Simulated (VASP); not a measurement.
# CaSe (P1) in VASP: single point with PBE

Aim: the single point of CaSe with PBE.

Everything below comes from runs of VASP 6.6.1. Logs are shortened: lines on timing, memory, paths and dates and some standing lists are left out, and cuts for length are marked.

## (1) The cell of the first run

The typed cell holds 16 atoms: a = 9.276 Å, b = 9.276 Å, c = 9.276 Å, α = 60.00°, β = 60.00°, γ = 60.00°.

## (2) Single point, PBE

INCAR reads:

```
PREC = Accurate ; ENCUT = 520
EDIFF = 1E-6 ; ISMEAR = -1
SIGMA = 0.052 ; LREAL = Auto
LASPH = T ; NELM = 80
ALGO = Normal ; ISIF = 2
LWAVE = F ; LCHARG = F
GGA = PE ; NBANDS = 78
```

KPOINTS reads:

```
Automatic mesh
0
Gamma
  2 2 2
```

POSCAR reads:

```
CaSe
1.0
    0.0000000000      6.5591227423      6.5591227423
    6.5591227423      0.0000000000      6.5591227423
    6.5591227423      6.5591227423      0.0000000000
Ca Se
8 8
Direct
   -0.0061411414      0.0134408980     -0.0047058885
    0.0087174767     -0.0181810899      0.4991871823
   -0.0039810964      0.5025072147      0.0008064341
    0.0050073007      0.4886048982      0.5089065461
    0.4913929997      0.0025164951      0.0030661112
    0.5064074314     -0.0002783147      0.4960095470
    0.4970581628      0.4962507378      0.0098693838
    0.5098299165      0.4990542377      0.4942618285
    0.1190093600      0.1271877403      0.1283226482
    0.1257934228      0.1301301307      0.6233168155
    0.1229560769      0.6212559454      0.1333734761
    0.1273191603      0.6287906420      0.6218282780
    0.6289697056      0.1275386256      0.1178120200
    0.6286117309      0.1250449995      0.6214793746
    0.6254735063      0.6264797384      0.1211575894
    0.6176591229      0.6217352778      0.6289539260
```

Potentials or basis: VASP PAW PBE potentials, release 64 (Ca_sv, Se).

Run with:

```sh
$ cat potpaw_PBE.64/Ca_sv/POTCAR potpaw_PBE.64/Se/POTCAR > POTCAR
$ mpirun -np 1 vasp_std > vasp.out
```

OUTCAR:

```text
PREC = Accurate
   ENCUT = 520
   EDIFF = 1E-6
   ISMEAR = -1
   LREAL = Auto
   LASPH = T
   NELM = 80
   ISIF = 2
   GGA = PE

 ion  position               nearest neighbor table
   1  0.994  0.013  0.995-  13 2.76  10 2.82   9 2.82  11 2.97
   2  0.009  0.982  0.499-  12 2.67   9 2.81  14 2.88  10 2.95
   3  0.996  0.503  0.001-  15 2.81   9 2.84  11 2.87  12 2.87
   4  0.005  0.489  0.509-  10 2.72  11 2.85  12 2.85  16 2.93
   5  0.491  0.003  0.003-   9 2.82  15 2.85  13 2.86  14 2.89
   6  0.506  1.000  0.496-  14 2.83  13 2.86  16 2.87  10 2.88
[... 8 lines left out ...]
  15  0.625  0.626  0.121-   7 2.80   3 2.81   8 2.83   5 2.85
  16  0.618  0.622  0.629-   8 2.77   6 2.87   7 2.89   4 2.93

  LATTYP: Found a face centered cubic cell.
 ALAT       =    13.1182454846

  Lattice vectors:

 A1 = (   0.0000000000,   6.5591227423,   6.5591227423)
 A2 = (   6.5591227423,   0.0000000000,   6.5591227423)
 A3 = (   6.5591227423,   6.5591227423,   0.0000000000)

Analysis of symmetry for initial positions (statically):
=====================================================================
 Subroutine PRICEL returns:
 Original cell was already a primitive cell.

 Routine SETGRP: Setting up the symmetry group for a
 face centered cubic supercell.

 Subroutine GETGRP returns: Found  1 space group operations
 (whereof  1 operations were pure point group operations)
 out of a pool of 48 trial point group operations.

The static configuration has the point symmetry C_1 .

Analysis of symmetry for dynamics (positions and initial velocities):
=====================================================================
 Subroutine PRICEL returns:
 Original cell was already a primitive cell.

 Routine SETGRP: Setting up the symmetry group for a
 face centered cubic supercell.

 Subroutine GETGRP returns: Found  1 space group operations
 (whereof  1 operations were pure point group operations)
 out of a pool of 48 trial point group operations.

The dynamic configuration has the point symmetry C_1 .

 Subroutine INISYM returns: Found  1 space group operations
 (whereof  1 operations are pure point group operations),
 and found     1 'primitive' translations

----------------------------------------------------------------------------------------

                                     Primitive cell

  volume of cell :     564.3744

  direct lattice vectors                    reciprocal lattice vectors
     0.000000000  6.559122742  6.559122742    -0.076229706  0.076229706  0.076229706
     6.559122742  0.000000000  6.559122742     0.076229706 -0.076229706  0.076229706
     6.559122742  6.559122742  0.000000000     0.076229706  0.076229706 -0.076229706

  length of vectors
     9.276000339  9.276000339  9.276000339     0.132033724  0.132033724  0.132033724

  position of ions in fractional coordinates (direct lattice)
     0.993858859  0.013440898  0.995294112
     0.008717477  0.981818910  0.499187182
     0.996018904  0.502507215  0.000806434
     0.005007301  0.488604898  0.508906546
     0.491393000  0.002516495  0.003066111
     0.506407431  0.999721685  0.496009547
[... 8 lines left out ...]
     0.625473506  0.626479738  0.121157589
     0.617659123  0.621735278  0.628953926

  ion indices of the primitive-cell ions
   primitive index   ion index
                 1           1
                 2           2
                 3           3
                 4           4
                 5           5
                 6           6
[... 8 lines left out ...]
                15          15
                16          16

----------------------------------------------------------------------------------------

 KPOINTS: Automatic mesh

Automatic generation of k-mesh.
 Grid dimensions read from file:
 generate k-points for:    2    2    2

 Generating k-lattice:

  Cartesian coordinates                     Fractional coordinates (reciprocal lattice)
    -0.038114853  0.038114853  0.038114853     0.500000000  0.000000000  0.000000000
     0.038114853 -0.038114853  0.038114853     0.000000000  0.500000000  0.000000000
     0.038114853  0.038114853 -0.038114853     0.000000000  0.000000000  0.500000000

  Length of vectors
     0.066016862  0.066016862  0.066016862

  Shift w.r.t. Gamma in fractional coordinates (k-lattice)
     0.000000000  0.000000000  0.000000000

 Subroutine IBZKPT returns following result:
 ===========================================

 Found      8 irreducible k-points:

 Following reciprocal coordinates:
            Coordinates               Weight
  0.000000  0.000000  0.000000      1.000000
  0.500000  0.000000  0.000000      1.000000
  0.000000  0.500000  0.000000      1.000000
  0.000000  0.000000  0.500000      1.000000
  0.500000  0.500000  0.500000      1.000000
  0.500000  0.500000  0.000000      1.000000
  0.000000  0.500000  0.500000      1.000000
  0.500000  0.000000  0.500000      1.000000
   k-points           NKPTS =      8   k-points in BZ     NKDIM =      8   number of bands    NBANDS=     78
   number of dos      NEDOS =    301   number of ions     NIONS =     16
   total plane-waves  NPLWV = 343000
   dimension x,y,z NGX =    70 NGY =   70 NGZ =   70
   dimension x,y,z NGXF=   140 NGYF=  140 NGZF=  140
   ions per type =               8   8
   NGX,Y,Z   is equivalent  to a cutoff of  12.55, 12.55, 12.55 a.u.
   NGXF,Y,Z  is equivalent  to a cutoff of  25.09, 25.09, 25.09 a.u.
 SYSTEM =  unknown system
   PREC   = accura    normal or accurate (medium, high low for compatibility)
   ISTART =      0    job   : 0-new  1-cont  2-samecut
   ICHARG =      2    charge: 1-file 2-atom 10-const
   ISPIN  =      1    spin polarized calculation?
   LNONCOLLINEAR =      F non collinear calculations
   LSORBIT =      F    spin-orbit coupling
   LASPH  =      T    aspherical Exc in radial PAW
   ENCUT  =  520.0 eV  38.22 Ry    6.18 a.u.  17.25 17.25 17.25*2*pi/ulx,y,z
   NELM   =     80;   NELMIN=  2; NELMDL= -5     # of ELM steps
   EDIFF  = 0.1E-05   stopping-criterion for ELM
   LREAL  =      T    real-space projection
   EDIFFG = 0.1E-04   stopping-criterion for IOM
   NSW    =      0    number of steps for IOM
[... 5 lines left out ...]
   TEBEG  =    0.0;   TEEND  =   0.0 temperature during run
   PSTRESS=    0.0 pullay stress
   NELECT =     128.0000    total number of electrons
   NUPDOWN=      -1.0000    fix difference up-down
   EMIN   =  10.00;   EMAX   =-10.00  energy-range for DOS
   EFERMI =   0.00;   METHOD = LEGACY
   ISMEAR =    -1;   SIGMA  =   0.05  broadening in eV -4-tet -1-fermi 0-gaus
   EFERMI_NEDOS =   21; number of points for ismear=-14 and -15
   IALGO  =     38    algorithm
   IMIX   =      4    mixing-type and parameters
     AMIX     =   0.40;   BMIX     =  1.00
     AMIX_MAG =   1.60;   BMIX_MAG =  1.00
  volume/ion in A,a.u.               =      35.27       238.04
  Fermi-wavevector in a.u.,A,eV,Ry     =   0.998364  1.886635 13.561354  0.996731
  Thomas-Fermi vector in A             =   2.130583
   LORBIT       =      0    0 simple, 1 ext, 2 COOP (PROOUT), +10 PAW based schemes
   GGA     = PE    functional components
   LHFCALC =     F    Hartree Fock is set to
   AEXX    =    0.0000 exact exchange contribution
   IVDW    =     0    specifies the selected vdW correction
   LEPSILON=     F    determine dielectric tensor
   LRPA    =     F    only Hartree local field effects (RPA)
 non-spin polarized calculation
  energy-cutoff  :      520.00
  volume of cell :      564.37
 maximum number of plane-waves:     15284
 NGX is ok and might be reduce to    70
   NGX = 35   NGY = 35   NGZ = 35

 number of electron     128.0000003 magnetization

 Free energy of the ion-electron system (eV)
  ---------------------------------------------------
  ext. energy  EPLUGINS =         0.00000000
  ---------------------------------------------------
  free energy    TOTEN  =       -71.52735231 eV

  energy without entropy =      -71.52735231  energy(sigma->0) =      -71.52735231

 E-fermi :   1.1689     XC(G=0):  -7.6195

 val. band max:       -0.1576753385   @ k =   0.5000   0.0000   0.5000
 cond. band min:       2.8680268764   @ k =   0.0000   0.0000   0.0000
 fundamental gap:      3.0257022149
 Fermi energy:         1.1688679300

 k-point     1 :       0.0000    0.0000    0.0000
  band No.  band energies     occupation
      1     -39.4868      2.00000
      2     -39.4173      2.00000
      3     -39.4123      2.00000
      4     -39.3617      2.00000
      5     -39.3194      2.00000
      6     -39.3106      2.00000
[... 68 lines left out ...]
     75       4.8257      0.00000
     76       5.0360      0.00000

 k-point     2 :       0.5000    0.0000    0.0000
  band No.  band energies     occupation
      1     -39.4868      2.00000
      2     -39.4173      2.00000
      3     -39.4123      2.00000
      4     -39.3617      2.00000
      5     -39.3194      2.00000
      6     -39.3106      2.00000
[... 68 lines left out ...]
     75       4.7974      0.00000
     76       4.8403      0.00000

 k-point     3 :       0.0000    0.5000    0.0000
  band No.  band energies     occupation
      1     -39.4868      2.00000
      2     -39.4173      2.00000
      3     -39.4123      2.00000
      4     -39.3617      2.00000
      5     -39.3194      2.00000
      6     -39.3106      2.00000
[... 384 lines left out ...]
     75       4.7192      0.00000
     76       4.7384      0.00000

 k-point     8 :       0.5000    0.0000    0.5000
  band No.  band energies     occupation
      1     -39.4868      2.00000
      2     -39.4173      2.00000
      3     -39.4123      2.00000
      4     -39.3617      2.00000
      5     -39.3194      2.00000
      6     -39.3106      2.00000
[... 68 lines left out ...]
     75       4.7136      0.00000
     76       4.7288      0.00000
 [bands above 76 left out]

------------------------ aborting loop because EDIFF is reached ----------------------------------------

  FORCE on cell =-STRESS in cart. coord.  units (eV):
  Direction    XX          YY          ZZ          XY          YZ          ZX
  --------------------------------------------------------------------------------------
  -------------------------------------------------------------------------------------
  Total        2.4085969      2.4422914      2.4611717     -0.7285373     -0.6581814      1.1130888
  in kB        6.8376590      6.9333129      6.9869113     -2.0682123     -1.8684819      3.1598984
  external PRESSURE =       6.9192944 kB  Pullay stress =       0.0000000 kB

 VOLUME and BASIS-vectors are now :
 -----------------------------------------------------------------------------
  energy-cutoff  :      520.00
  volume of cell :      564.37
      direct lattice vectors                 reciprocal lattice vectors
     0.000000000  6.559122742  6.559122742    -0.076229706  0.076229706  0.076229706
     6.559122742  0.000000000  6.559122742     0.076229706 -0.076229706  0.076229706
     6.559122742  6.559122742  0.000000000     0.076229706  0.076229706 -0.076229706

 POSITION                                       TOTAL-FORCE (eV/Angst)
 -----------------------------------------------------------------------------------
      6.61642     13.04710      6.60700        -0.411750      0.379200     -0.158908
      9.71410      3.33141      6.49705         0.762801     -0.322697      0.444669
      3.30130      6.53830      9.82902         0.000983      0.150229      0.214304
      6.54280      3.37082      3.23766         0.338526     -0.531116      0.173583
      0.03662      3.24322      3.23961        -0.167879     -0.020441      0.208147
      9.81068      6.57498      9.87889        -0.002167     -0.021947     -0.157373
[... 8 lines left out ...]
      4.90384      4.89724      8.21171         0.140601     -0.026164      0.064090
      8.20342      8.17669      8.12934         0.123393      0.288688      0.276643
 -----------------------------------------------------------------------------------
    total drift:                               -0.001565      0.005216     -0.012467

  FREE ENERGIE OF THE ION-ELECTRON SYSTEM (eV)
  ---------------------------------------------------
  free  energy   TOTEN  =       -71.5273523149 eV

  energy  without entropy=      -71.5273523149  energy(sigma->0) =      -71.52735231
```

It took 19 min on 1 thread of Intel Xeon Platinum 8259CL at 2.50GHz (Skylake/Cascade Lake), shared host; peak memory 0.78 GiB.

What came out:

- Free energy: -71.5274 eV
- Pressure: 0.7 GPa
- Largest force: 0.940 eV/Å
- Band gap on the k mesh: 3.03 eV

Forces in eV/Å, atoms in the order of the input:
```
Ca  -0.412  0.379 -0.159
Ca   0.763 -0.323  0.445
Ca   0.001  0.150  0.214
Ca   0.339 -0.531  0.174
Ca  -0.168 -0.020  0.208
Ca  -0.002 -0.022 -0.157
Ca  -0.063 -0.362  0.085
Ca   0.021 -0.101 -0.241
Se  -0.023 -0.045  0.092
Se  -0.525  0.202 -0.298
Se   0.121 -0.231  0.105
Se  -0.410  0.522 -0.388
Se   0.085 -0.037 -0.342
Se   0.009  0.156 -0.078
Se   0.141 -0.026  0.064
Se   0.123  0.289  0.277
```

Stress tensor (GPa, compression positive):
```
 0.68 -0.21  0.32
-0.21  0.69 -0.19
 0.32 -0.19  0.70
```

Levels at points of the mesh, in eV from the valence-band top:
```tsv
k point	band 62	band 63	band 64	band 65	band 66	band 67
(0.00, 0.00, 0.00)	-0.09	-0.04	0.00	3.03	3.35	3.41
(0.50, 0.00, 0.00)	-0.11	-0.10	-0.05	3.87	3.91	3.96
(0.00, 0.50, 0.00)	-0.11	-0.10	-0.01	3.89	3.93	3.95
(0.00, 0.00, 0.50)	-0.10	-0.08	-0.07	3.87	3.91	3.97
(0.50, 0.50, 0.50)	-0.11	-0.08	-0.01	3.88	3.90	3.95
(0.50, 0.50, 0.00)	-0.12	-0.09	-0.08	3.59	3.64	4.11
(0.00, 0.50, 0.50)	-0.11	-0.09	-0.06	3.59	3.65	4.11
(0.50, 0.00, 0.50)	-0.15	-0.06	0.00	3.57	3.67	4.11
```
